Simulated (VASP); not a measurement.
# BaS in VASP: a series of runs, part 2 of 2

VASP 6.6.1. The steps go on from the part before.

## Step 3: Single point, HSE06 (uniaxial z strain -1.6%)

The input, POSCAR:

```
BaS
1.0
    0.0000000000      3.2117958739      3.1600859603
    3.2117958739      0.0000000000      3.1600859603
    3.2117958739      3.2117958739      0.0000000000
Ba S
1 1
Direct
    0.0000000000      0.0000000000      0.0000000000
    0.5000000000      0.5000000000      0.5000000000
```

The input, INCAR.step1:

```
  PREC = Accurate
  ENCUT = 520
  EDIFF = 1E-5
  ISMEAR = 0
  SIGMA = 0.01
  LREAL = False
  LASPH = True
  NELM = 80
  ALGO = Normal
  ISIF = 2
  LWAVE = True
  LCHARG = False
  GGA = PE
  NBANDS = 15
  KPAR = 2
```

The input, INCAR.step2:

```
  PREC = Accurate
  ENCUT = 520
  EDIFF = 1E-7
  ISMEAR = 0
  SIGMA = 0.01
  LREAL = False
  LASPH = True
  NELM = 80
  ALGO = Normal
  ISIF = 2
  LWAVE = False
  LCHARG = False
  GGA = PE
  LHFCALC = True
  HFSCREEN = 0.2079
  PRECFOCK = Normal
  ISTART = 1
  NBANDS = 15
  KPAR = 2
```

The input, KPOINTS:

```
regular mesh
0
Gamma
  6 6 6
```

Potentials or basis: VASP PAW PBE potentials, release 64 (Ba_sv, S).

Run with:

```console
$ cat potpaw_PBE.64/Ba_sv/POTCAR potpaw_PBE.64/S/POTCAR > POTCAR
$ cp INCAR.step1 INCAR
$ mpirun -np 2 vasp_std > vasp.out
$ cp INCAR.step2 INCAR
$ mpirun -np 2 vasp_std > vasp.out
```

OUTCAR:

```text
PREC = Accurate
   ENCUT = 520
   EDIFF = 1E-7
   ISMEAR = 0
   LREAL = False
   LASPH = True
   NELM = 80
   ISIF = 2
   GGA = PE
   LHFCALC = True
   HFSCREEN = 0.2079
   PRECFOCK = Normal
   ISTART = 1

 ion  position               nearest neighbor table
   1  0.000  0.000  0.000-   2 3.16   2 3.16   2 3.21   2 3.21   2 3.21   2 3.21
   2  0.500  0.500  0.500-   1 3.16   1 3.16   1 3.21   1 3.21   1 3.21   1 3.21

  LATTYP: Found a body centered tetragonal cell.
 ALAT       =     4.5421652844
 C/A-ratio  =     1.3914447240

  Lattice vectors:

 A1 = (   0.0000000000,  -3.2117958739,  -3.1600859603)
 A2 = (   0.0000000000,   3.2117958739,  -3.1600859603)
 A3 = (   3.2117958739,   0.0000000000,   3.1600859603)

Analysis of symmetry for initial positions (statically):
=====================================================================
 Subroutine PRICEL returns:
 Original cell was already a primitive cell.

 Routine SETGRP: Setting up the symmetry group for a
 body centered tetragonal supercell.

 Subroutine GETGRP returns: Found 16 space group operations
 (whereof 16 operations were pure point group operations)
 out of a pool of 16 trial point group operations.

The static configuration has the point symmetry D_4h.

Analysis of symmetry for dynamics (positions and initial velocities):
=====================================================================
 Subroutine PRICEL returns:
 Original cell was already a primitive cell.

 Routine SETGRP: Setting up the symmetry group for a
 body centered tetragonal supercell.

 Subroutine GETGRP returns: Found 16 space group operations
 (whereof 16 operations were pure point group operations)
 out of a pool of 16 trial point group operations.

The dynamic configuration has the point symmetry D_4h.

 Subroutine INISYM returns: Found 16 space group operations
 (whereof 16 operations are pure point group operations),
 and found     1 'primitive' translations

----------------------------------------------------------------------------------------
[... 132 lines left out ...]
 non-spin polarized calculation
 Gauss-broadening in eV      SIGMA  =   0.01
  energy-cutoff  :      520.00
  volume of cell :       65.20
 maximum number of plane-waves:      1783
 NGX is ok and might be reduce to    36

 number of electron      16.0000001 magnetization

 Free energy of the ion-electron system (eV)
  ---------------------------------------------------
  ext. energy  EPLUGINS =         0.00000000
  ---------------------------------------------------
  free energy    TOTEN  =       -11.54073113 eV

  energy without entropy =      -11.54073113  energy(sigma->0) =      -11.54073113

 E-fermi :   0.9430     XC(G=0):  -7.2016

 val. band max:        0.8265251823   @ k =   0.0000   0.0000   0.0000
 cond. band min:       3.8033645536   @ k =   0.5000   0.5000   0.0000
 fundamental gap:      2.9768393713
 Fermi energy:         0.9429795635

 k-point     1 :       0.0000    0.0000    0.0000
  band No.  band energies     occupation
      1     -27.0192      2.00000
      2     -11.0220      2.00000
      3     -11.0151      2.00000
      4     -11.0151      2.00000
      5     -10.6447      2.00000
      6       0.7748      2.00000
      7       0.7748      2.00000
      8       0.8265      2.00000
      9       5.3591      0.00000
     10       5.6694      0.00000
     11       5.6694      0.00000
     12       5.7891      0.00000
     13       6.6100      0.00000
     14       6.7231      0.00000
[... 401 lines left out ...]
      2     -11.7945      2.00000
      3     -11.3341      2.00000
      4     -11.1788      2.00000
      5     -10.0082      2.00000
      6      -0.1038      2.00000
      7       0.2223      2.00000
      8       0.3693      2.00000
      9       4.4958      0.00000
     10       8.1060      0.00000
     11       8.4826      0.00000
     12       8.8632      0.00000
     13       9.2021      0.00000
     14      10.0061      0.00000
     15      11.0247      0.00000

 [... further k-points ...]

------------------------ aborting loop because EDIFF is reached ----------------------------------------

  FORCE on cell =-STRESS in cart. coord.  units (eV):
  Direction    XX          YY          ZZ          XY          YZ          ZX
  --------------------------------------------------------------------------------------
  -------------------------------------------------------------------------------------
  Total        0.1994942      0.1994942      0.8001494      0.0000000     -0.0000000      0.0000000
  in kB        4.9024831      4.9024831     19.6633219      0.0000000     -0.0000000      0.0000000
  external PRESSURE =       9.8227627 kB  Pullay stress =       0.0000000 kB

 VOLUME and BASIS-vectors are now :
 -----------------------------------------------------------------------------
  energy-cutoff  :      520.00
  volume of cell :       65.20
      direct lattice vectors                 reciprocal lattice vectors
     0.000000000  3.211795874  3.160085960    -0.155676145  0.155676145  0.158223544
     3.211795874  0.000000000  3.160085960     0.155676145 -0.155676145  0.158223544
     3.211795874  3.211795874  0.000000000     0.155676145  0.155676145 -0.158223544

 POSITION                                       TOTAL-FORCE (eV/Angst)
 -----------------------------------------------------------------------------------
      0.00000      0.00000      0.00000         0.000000      0.000000     -0.000000
      3.21180      3.21180      3.16009         0.000000      0.000000      0.000000
 -----------------------------------------------------------------------------------
    total drift:                                0.000000     -0.000000      0.000000

  FREE ENERGIE OF THE ION-ELECTRON SYSTEM (eV)
  ---------------------------------------------------
  free  energy   TOTEN  =       -11.5407311257 eV

  energy  without entropy=      -11.5407311257  energy(sigma->0) =      -11.54073113
```

OUTCAR.step1:

```text
PREC = Accurate
   ENCUT = 520
   EDIFF = 1E-5
   ISMEAR = 0
   LREAL = False
[... 656 lines left out ...]
      0.00000      0.00000      0.00000         0.000000     -0.000000      0.000000
      3.21180      3.21180      3.16009         0.000000      0.000000     -0.000000
 -----------------------------------------------------------------------------------
    total drift:                                0.000000      0.000000      0.000000

  FREE ENERGIE OF THE ION-ELECTRON SYSTEM (eV)
  ---------------------------------------------------
  free  energy   TOTEN  =       -10.1817855074 eV

  energy  without entropy=      -10.1817855074  energy(sigma->0) =      -10.18178551
```

OSZICAR.step1:

```text
N       E                     dE             d eps       ncg     rms          rms(c)
DAV:   1     0.864060425406E+02    0.86406E+02   -0.69114E+03   900   0.935E+02
DAV:   2    -0.576756837388E+01   -0.92174E+02   -0.83384E+02  1240   0.169E+02
DAV:   3    -0.105713700132E+02   -0.48038E+01   -0.47711E+01  1199   0.418E+01
DAV:   4    -0.106622529535E+02   -0.90883E-01   -0.90852E-01  1195   0.597E+00
DAV:   5    -0.106643910857E+02   -0.21381E-02   -0.21380E-02  1205   0.745E-01    0.481E+00
DAV:   6    -0.101645702283E+02    0.49982E+00   -0.67823E-01  1061   0.495E+00    0.330E+00
DAV:   7    -0.101666020503E+02   -0.20318E-02   -0.18916E-01  1160   0.243E+00    0.212E+00
DAV:   8    -0.101803866839E+02   -0.13785E-01   -0.24622E-02  1005   0.113E+00    0.200E-01
DAV:   9    -0.101808452561E+02   -0.45857E-03   -0.33139E-03  1180   0.418E-01    0.149E-01
DAV:  10    -0.101816967282E+02   -0.85147E-03   -0.98608E-04   935   0.211E-01    0.394E-02
DAV:  11    -0.101817826301E+02   -0.85902E-04   -0.11555E-04  1145   0.648E-02    0.124E-02
DAV:  12    -0.101817855074E+02   -0.28773E-05   -0.57116E-06   745   0.163E-02
   1 F= -.10181786E+02 E0= -.10181786E+02  d E =-.571930E-69
```

Wall time 41 min (2 MPI ranks of Intel Xeon Platinum 8488C (Sapphire Rapids), shared host); peak memory 0.34 GiB.

What came out:

```yaml
Free_energy: -11.5407 eV
Pressure: 1.0 GPa
Band_gap_on_the_k_mesh: 2.98 eV (least direct gap 3.14 eV)
```

Stress tensor (GPa, compression positive):
```
0.49 0.00 0.00
0.00 0.49 0.00
0.00 0.00 1.97
```

Caveat: the cell differs from its parent crystal (uniaxial z strain -1.6%); the PAW data sets were made with another functional, which shifts forces and pressure a little; spin-orbit coupling is left out, which moves the levels of the heavy elements. A k mesh can miss the band edges.
